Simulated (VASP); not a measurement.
# BN in VASP: single point with r2SCAN

Aim: the single point of BN with r2SCAN.

All numbers are computed with VASP 6.6.1; they aren't measurements. Logs are shortened: lines on timing, memory, paths and dates and some standing lists are left out, and cuts for length are marked.

## (1) The cell of the first run

The cell holds a slab with vacuum, 2 atoms: a = 2.505 Å, b = 2.505 Å, c = 28.000 Å, α = 90.00°, β = 90.00°, γ = 120.00°.

## (2) Single point, r2SCAN

File POSCAR:

```
BN
1.0
    2.5050000000      0.0000000000      0.0000000000
   -1.2525000000      2.1693936365      0.0000000000
    0.0000000000      0.0000000000     28.0000000000
B N
1 1
Direct
    0.3333333333      0.6666666667      0.5000000000
    0.6666666667      0.3333333333      0.5000000000
```

File INCAR.step1:

```
PREC = Accurate
ENCUT = 580
ISMEAR = 0
SIGMA = 0.02
LREAL = F
LASPH = T
NELM = 120
LDIPOL = T
IDIPOL = 3
DIPOL = 0.5 0.5 0.500
NBANDS = 11
GGA = PE
ALGO = Normal
EDIFF = 1E-5
LWAVE = T
LCHARG = F
GGA_COMPAT = F
NELMDL = -8
```

File INCAR.step2:

```
PREC = Accurate
ENCUT = 580
EDIFF = 1E-6
ISMEAR = 0
SIGMA = 0.02
LREAL = F
LASPH = T
NELM = 120
ALGO = Normal
ISIF = 2
LWAVE = F
LCHARG = T
LDIPOL = T
IDIPOL = 3
DIPOL = 0.5 0.5 0.500
METAGGA = R2SCAN
LMIXTAU = T
LELF = T
LVHAR = T
LVACPOTAV = T
NBANDS = 11
ISTART = 1
GGA_COMPAT = F
```

File KPOINTS:

```
Automatic mesh
0
Gamma
  12 12 1
```

Potentials or basis: VASP PAW PBE potentials, release 64 (B, N).

Command:

```bash
> cat potpaw_PBE.64/B/POTCAR potpaw_PBE.64/N/POTCAR > POTCAR
> cp INCAR.step1 INCAR
> mpirun -np 1 vasp_std > vasp.out
> cp INCAR.step2 INCAR
> mpirun -np 1 vasp_std > vasp.out
```

OUTCAR:

```text
PREC = Accurate
   ENCUT = 580
   EDIFF = 1E-6
   ISMEAR = 0
   LREAL = F
   LASPH = T
   NELM = 120
   ISIF = 2
   METAGGA = R2SCAN
   ISTART = 1

 ion  position               nearest neighbor table
   1  0.333  0.667  0.500-   2 1.45   2 1.45   2 1.45
   2  0.667  0.333  0.500-   1 1.45   1 1.45   1 1.45

  LATTYP: Found a hexagonal cell.
 ALAT       =     2.5050000000
 C/A-ratio  =    11.1776447106

  Lattice vectors:

 A1 = (   2.5050000000,   0.0000000000,   0.0000000000)
 A2 = (  -1.2525000000,   2.1693936365,   0.0000000000)
 A3 = (   0.0000000000,   0.0000000000,  28.0000000000)

Analysis of symmetry for initial positions (statically):
=====================================================================
 Subroutine PRICEL returns:
 Original cell was already a primitive cell.

 Routine SETGRP: Setting up the symmetry group for a
 hexagonal supercell.

 Subroutine GETGRP returns: Found 12 space group operations
 (whereof 12 operations were pure point group operations)
 out of a pool of 24 trial point group operations.

The static configuration has the point symmetry D_3h.

Analysis of symmetry for dynamics (positions and initial velocities):
=====================================================================
 Subroutine PRICEL returns:
 Original cell was already a primitive cell.

 Routine SETGRP: Setting up the symmetry group for a
 hexagonal supercell.

 Subroutine GETGRP returns: Found 12 space group operations
 (whereof 12 operations were pure point group operations)
 out of a pool of 24 trial point group operations.

The dynamic configuration has the point symmetry D_3h.

 Subroutine INISYM returns: Found 12 space group operations
 (whereof 12 operations are pure point group operations),
 and found     1 'primitive' translations

----------------------------------------------------------------------------------------

                                     Primitive cell

  volume of cell :     152.1613

  direct lattice vectors                    reciprocal lattice vectors
     2.505000000  0.000000000  0.000000000     0.399201597  0.230479149  0.000000000
    -1.252500000  2.169393637  0.000000000     0.000000000  0.460958299  0.000000000
     0.000000000  0.000000000 28.000000000     0.000000000  0.000000000  0.035714286

  length of vectors
     2.505000000  2.505000000 28.000000000     0.460958299  0.460958299  0.035714286

  position of ions in fractional coordinates (direct lattice)
     0.333333333  0.666666667  0.500000000
     0.666666667  0.333333333  0.500000000

  ion indices of the primitive-cell ions
   primitive index   ion index
                 1           1
                 2           2

----------------------------------------------------------------------------------------

 KPOINTS: Automatic mesh

Automatic generation of k-mesh.
 Grid dimensions read from file:
 generate k-points for:   12   12    1

 Generating k-lattice:

  Cartesian coordinates                     Fractional coordinates (reciprocal lattice)
     0.033266800  0.019206596  0.000000000     0.083333333  0.000000000  0.000000000
     0.000000000  0.038413192  0.000000000     0.000000000  0.083333333  0.000000000
     0.000000000  0.000000000  0.035714286     0.000000000  0.000000000  1.000000000

  Length of vectors
     0.038413192  0.038413192  0.035714286

  Shift w.r.t. Gamma in fractional coordinates (k-lattice)
     0.000000000  0.000000000  0.000000000

 Subroutine IBZKPT returns following result:
 ===========================================

 Found     19 irreducible k-points:

 Following reciprocal coordinates:
            Coordinates               Weight
  0.000000  0.000000  0.000000      1.000000
  0.083333  0.000000  0.000000      6.000000
  0.166667 -0.000000  0.000000      6.000000
  0.250000 -0.000000  0.000000      6.000000
  0.333333 -0.000000  0.000000      6.000000
  0.416667 -0.000000  0.000000      6.000000
[... 11 lines left out ...]
  0.333333  0.250000  0.000000     12.000000
  0.333333  0.333333  0.000000      2.000000
   k-points           NKPTS =     19   k-points in BZ     NKDIM =     19   number of bands    NBANDS=     11
   number of dos      NEDOS =    301   number of ions     NIONS =      2
   total plane-waves  NPLWV =  89600
   dimension x,y,z NGX =    20 NGY =   20 NGZ =  224
   dimension x,y,z NGXF=    40 NGYF=   40 NGZF=  448
   ions per type =               1   1
   NGX,Y,Z   is equivalent  to a cutoff of  13.27, 13.27, 13.30 a.u.
   NGXF,Y,Z  is equivalent  to a cutoff of  26.55, 26.55, 26.60 a.u.
 SYSTEM =  unknown system
   PREC   = accura    normal or accurate (medium, high low for compatibility)
   ISTART =      1    job   : 0-new  1-cont  2-samecut
   ICHARG =      0    charge: 1-file 2-atom 10-const
   ISPIN  =      1    spin polarized calculation?
   LNONCOLLINEAR =      F non collinear calculations
   LSORBIT =      F    spin-orbit coupling
   LASPH  =      T    aspherical Exc in radial PAW
   ENCUT  =  580.0 eV  42.63 Ry    6.53 a.u.   4.92  4.92 54.98*2*pi/ulx,y,z
   NELM   =    120;   NELMIN=  2; NELMDL=  0     # of ELM steps
   EDIFF  = 0.1E-05   stopping-criterion for ELM
   LREAL  =      F    real-space projection
   EDIFFG = 0.1E-04   stopping-criterion for IOM
   NSW    =      0    number of steps for IOM
   IBRION =     -1    ionic relax: 0-MD 1-quasi-New 2-CG
   NFREE  =      0    steps in history (QN), initial steepest desc. (CG)
   ISIF   =      2    stress and relaxation
   ISYM   =      2    0-nonsym 1-usesym 2-fastsym
   POTIM  = 0.5000    time-step for ionic-motion
   TEBEG  =    0.0;   TEEND  =   0.0 temperature during run
   PSTRESS=    0.0 pullay stress
   NELECT =       8.0000    total number of electrons
   NUPDOWN=      -1.0000    fix difference up-down
   EMIN   =  10.00;   EMAX   =-10.00  energy-range for DOS
   EFERMI =   0.00;   METHOD = LEGACY
   ISMEAR =     0;   SIGMA  =   0.02  broadening in eV -4-tet -1-fermi 0-gaus
   EFERMI_NEDOS =   21; number of points for ismear=-14 and -15
   IALGO  =     38    algorithm
   IMIX   =      4    mixing-type and parameters
     AMIX     =   0.40;   BMIX     =  1.00
     AMIX_MAG =   1.60;   BMIX_MAG =  1.00
  volume/ion in A,a.u.               =      76.08       513.42
  Fermi-wavevector in a.u.,A,eV,Ry     =   0.613296  1.158961  5.117586  0.376132
  Thomas-Fermi vector in A             =   1.669894
   LORBIT       =      0    0 simple, 1 ext, 2 COOP (PROOUT), +10 PAW based schemes
   METAGGA = R2SCAN    functional components
   LHFCALC =     F    Hartree Fock is set to
   AEXX    =    0.0000 exact exchange contribution
   IVDW    =     0    specifies the selected vdW correction
   LEPSILON=     F    determine dielectric tensor
   LRPA    =     F    only Hartree local field effects (RPA)
 non-spin polarized calculation
 Gauss-broadening in eV      SIGMA  =   0.02
  energy-cutoff  :      580.00
  volume of cell :      152.16
 maximum number of plane-waves:      4923
 NGX is ok and might be reduce to    20
   NGX =  9   NGY =  9   NGZ =109

 number of electron       8.0000000 magnetization

 dipolmoment           0.000000      0.000000     -0.000000 electrons x Angstroem

 Free energy of the ion-electron system (eV)
  ---------------------------------------------------
  ext. energy  EPLUGINS =         0.00000000
  ---------------------------------------------------
  free energy    TOTEN  =       -19.26108687 eV

  energy without entropy =      -19.26108687  energy(sigma->0) =      -19.26108687

 E-fermi :  -4.9533     XC(G=0):  -1.4918

 val. band max:       -5.0811147820   @ k =   0.3333   0.3333   0.0000
 cond. band min:       0.1866150147   @ k =   0.0000   0.0000   0.0000
 fundamental gap:      5.2677297967
 Fermi energy:        -4.9532840833

 k-point     1 :       0.0000    0.0000    0.0000
  band No.  band energies     occupation
      1     -23.7471      2.00000
      2     -10.4630      2.00000
      3      -6.4438      2.00000
      4      -6.4438      2.00000
      5       0.1866      0.00000
      6       0.9654      0.00000
      7       1.0422      0.00000
      8       1.5034      0.00000
      9       1.6560      0.00000
     10       2.5026      0.00000
     11       2.7606      0.00000

 k-point     2 :       0.0833    0.0000    0.0000
  band No.  band energies     occupation
      1     -23.6078      2.00000
      2     -10.2758      2.00000
      3      -7.0321      2.00000
      4      -6.7126      2.00000
      5       0.4200      0.00000
      6       1.1828      0.00000
      7       1.2646      0.00000
      8       1.7207      0.00000
      9       1.8797      0.00000
     10       2.7169      0.00000
     11       2.9857      0.00000

 k-point     3 :       0.1667   -0.0000    0.0000
  band No.  band energies     occupation
      1     -23.1980      2.00000
      2      -9.7233      2.00000
      3      -8.5143      2.00000
      4      -7.3679      2.00000
      5       1.0939      0.00000
      6       1.8293      0.00000
      7       1.9306      0.00000
      8       2.3676      0.00000
      9       2.5459      0.00000
     10       3.3488      0.00000
     11       3.6502      0.00000

 k-point     4 :       0.2500   -0.0000    0.0000
  band No.  band energies     occupation
      1     -22.5477      2.00000
      2     -10.3872      2.00000
      3      -8.8384      2.00000
      4      -8.1283      2.00000
      5       2.1754      0.00000
      6       2.8399      0.00000
      7       3.0389      0.00000
      8       3.3943      0.00000
      9       3.6462      0.00000
     10       4.2551      0.00000
     11       4.7285      0.00000

 k-point     5 :       0.3333   -0.0000    0.0000
  band No.  band energies     occupation
      1     -21.7319      2.00000
      2     -12.2449      2.00000
      3      -8.7822      2.00000
      4      -7.7058      2.00000
      5       2.7101      0.00000
      6       3.6139      0.00000
      7       4.5864      0.00000
      8       4.6299      0.00000
      9       5.1484      0.00000
     10       5.1727      0.00000
     11       5.9702      0.00000
[... 141 lines left out ...]
 k-point    16 :       0.4167    0.1667    0.0000
  band No.  band energies     occupation
      1     -20.3225      2.00000
      2     -13.9835      2.00000
      3     -10.7681      2.00000
      4      -5.6199      2.00000
      5       0.4522      0.00000
      6       7.3212      0.00000
      7       8.7036      0.00000
      8       8.8036      0.00000
      9       9.3982      0.00000
     10       9.6568      0.00000
     11       9.6915      0.00000

 k-point    17 :       0.2500    0.2500    0.0000
  band No.  band energies     occupation
      1     -20.6877      2.00000
      2     -12.9869      2.00000
      3     -11.1790      2.00000
      4      -6.1981      2.00000
      5       1.3806      0.00000
      6       6.0646      0.00000
      7       6.9174      0.00000
      8       7.0298      0.00000
      9       7.4454      0.00000
     10       7.6161      0.00000
     11       8.3732      0.00000

 k-point    18 :       0.3333    0.2500    0.0000
  band No.  band energies     occupation
      1     -20.1761      2.00000
      2     -13.5022      2.00000
      3     -11.8239      2.00000
      4      -5.3984      2.00000
      5       0.5471      0.00000
      6       8.0011      0.00000
      7       8.2176      0.00000
      8       9.2307      0.00000
      9       9.3831      0.00000
     10       9.5545      0.00000
     11       9.9318      0.00000

 k-point    19 :       0.3333    0.3333    0.0000
  band No.  band energies     occupation
      1     -19.9823      2.00000
      2     -13.2419      2.00000
      3     -12.5661      2.00000
      4      -5.0811      2.00000
      5       0.3369      0.00000
      6       7.9962      0.00000
      7       9.1753      0.00000
      8      10.3419      0.00000
      9      10.8894      0.00000
     10      11.5367      0.00000
     11      11.6962      0.00000

------------------------ aborting loop because EDIFF is reached ----------------------------------------

 vacuum level on the upper side and lower side of the slab       (xc-potential included)        -0.040        -0.040

  FORCE on cell =-STRESS in cart. coord.  units (eV):
  Direction    XX          YY          ZZ          XY          YZ          ZX
  --------------------------------------------------------------------------------------
  -------------------------------------------------------------------------------------
  Total       -0.1604922     -0.1604922     -0.0158061     -0.0000000      0.0000000      0.0000000
  in kB       -1.6898973     -1.6898973     -0.1664301     -0.0000000      0.0000000      0.0000000
  external PRESSURE =      -1.1820749 kB  Pullay stress =       0.0000000 kB

 VOLUME and BASIS-vectors are now :
 -----------------------------------------------------------------------------
  energy-cutoff  :      580.00
  volume of cell :      152.16
      direct lattice vectors                 reciprocal lattice vectors
     2.505000000  0.000000000  0.000000000     0.399201597  0.230479149  0.000000000
    -1.252500000  2.169393637  0.000000000     0.000000000  0.460958299  0.000000000
     0.000000000  0.000000000 28.000000000     0.000000000  0.000000000  0.035714286

 POSITION                                       TOTAL-FORCE (eV/Angst)
 -----------------------------------------------------------------------------------
     -0.00000      1.44626     14.00000        -0.000000      0.000000      0.000000
      1.25250      0.72313     14.00000         0.000000     -0.000000      0.000000
 -----------------------------------------------------------------------------------
    total drift:                               -0.000000      0.000000      0.000000

  FREE ENERGIE OF THE ION-ELECTRON SYSTEM (eV)
  ---------------------------------------------------
  free  energy   TOTEN  =       -19.2610868715 eV

  energy  without entropy=      -19.2610868715  energy(sigma->0) =      -19.26108687

 vacuum level on the upper side and lower side of the slab         0.959         0.959
```

Run time: 93 s. Hardware: 1 thread of AMD EPYC 9R45 (Zen 5), shared host; peak memory 0.28 GiB.

Results:

| Property | Result |
| --- | --- |
| Free energy | -19.2611 eV |
| Band gap on the k mesh | 5.27 eV, indirect (least direct gap 5.42 eV) |
| Ionisation potential of the upper face | 6.04 eV |

Caveat: the PAW data sets were made with another functional, which shifts forces and pressure a little.
